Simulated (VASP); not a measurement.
A run of VASP 6.6.1:

The input INCAR:

```
PREC     = Accurate       # precision mode
ENCUT    = 600            # plane-wave cutoff, eV
EDIFF    = 1E-6           # SCF threshold, eV
ISMEAR   = 0              # smearing method
SIGMA    = 0.15           # smearing width, eV
LREAL    = False          # projectors in reciprocal space
LASPH    = True           # aspherical terms in the spheres
NELM     = 120            # most SCF steps
ALGO     = Normal         # electronic algorithm
ISIF     = 2              # what is computed and relaxed
LWAVE    = False          # write WAVECAR
LCHARG   = False          # write CHGCAR
GGA      = PE             # functional
NBANDS   = 11             # bands
GGA_COMPAT= False
```

File KPOINTS:

```
regular mesh
0
Gamma
  4 4 3
```

The input POSCAR:

```
MgSe
1.0
    3.6912168335      0.0000000000      0.0000000000
    0.0000000000      3.6912168335      0.0000000000
    0.0000000000      0.0000000000      5.3624717903
Mg Se
1 1
Direct
    0.0000000000      0.0000000000      0.5000000000
    0.5000000000      0.5000000000      0.5000000000
```

Potentials or basis: VASP PAW PBE potentials, release 64 (Mg, Se).

Run with:

```bash
$ cat potpaw_PBE.64/Mg/POTCAR potpaw_PBE.64/Se/POTCAR > POTCAR
$ mpirun -np 1 vasp_std > vasp.out
```

Hardware: 1 thread of Intel(R) Xeon(R) Platinum 8559C (Emerald Rapids) (shared host).

Estimate the wall time of this run.

It took 12 s on 1 thread of Intel(R) Xeon(R) Platinum 8559C (Emerald Rapids), with other jobs on the host, peak memory 0.2 GiB. Counts: scf iterations 13, k points 12.
